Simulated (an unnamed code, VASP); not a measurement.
**NbSnSe4: VASP beside the unnamed code**

```
Nb Sn Se
1.0
     0.00000    4.18391    4.18391
     4.18391    0.00000    4.18391
     4.18391    4.18391    0.00000
Nb Sn Se
1 1 4
Direct
  0.50000 0.50000 0.50000
  0.25000 0.25000 0.25000
  0.87416 0.87416 0.37753
  0.37753 0.87416 0.87416
  0.87416 0.87416 0.87416
  0.87416 0.37753 0.87416
```

Change from the starting cell: species swapped into the TmInNi4 type (F-43m, No. 216).

Alike in both runs: task relaxation of cell and atoms; functional PBE; k mesh 3 × 3 × 3; occupations gaussian, width 0.15 eV; no spin polarisation.

|  | VASP | unnamed code |
| --- | --- | --- |
| version | VASP 6.6.1 | unnamed code |
| potentials or method | VASP PAW PBE potentials, release 64 (Nb_sv, Sn_d, Se), cutoff 500 eV | scalar-relativistic, plane waves, PAW |
| valence electrons in the cell | 51 | 91 |

|  | VASP | unnamed code | unnamed code less VASP |
| --- | --- | --- | --- |
| gap on the k mesh at the Fermi level, each at its own relaxed structure (eV) | none | none | - |
| relaxed volume (Å³/atom) | 21.40 | 21.51 | +0.104 |
| relaxed cell length with the largest relative difference (Å) | 5.663 | 5.672 | +0.0091 |

A gap of «none» marks a metal or a gap that the smearing closes. VASP's potentials hold 51 valence electrons a cell and the unnamed code's 91, so a difference there can come from the potentials and not from the codes.

The k mesh is coarse, so the values compare programs but aren't converged.

How long it took:

|  | VASP | unnamed code |
| --- | --- | --- |
| wall time | not given | 15 s |
| run on | 1 core | 1 thread |
| processor | Intel Xeon Platinum 8488C (Sapphire Rapids) | Arm Neoverse V1 |
| launch command | `mpirun -np 1 vasp_std > vasp.out` | `dft run input.yaml --threads 1 --pin off --max-ram 2560MiB --backend cpu --events-out ev --progress --plain --runs-dir out` |

Each time is that of a single run on a shared host, so it is rough. The unnamed code's time covers its whole relaxation, of 4 steps. The unnamed code was a development build.
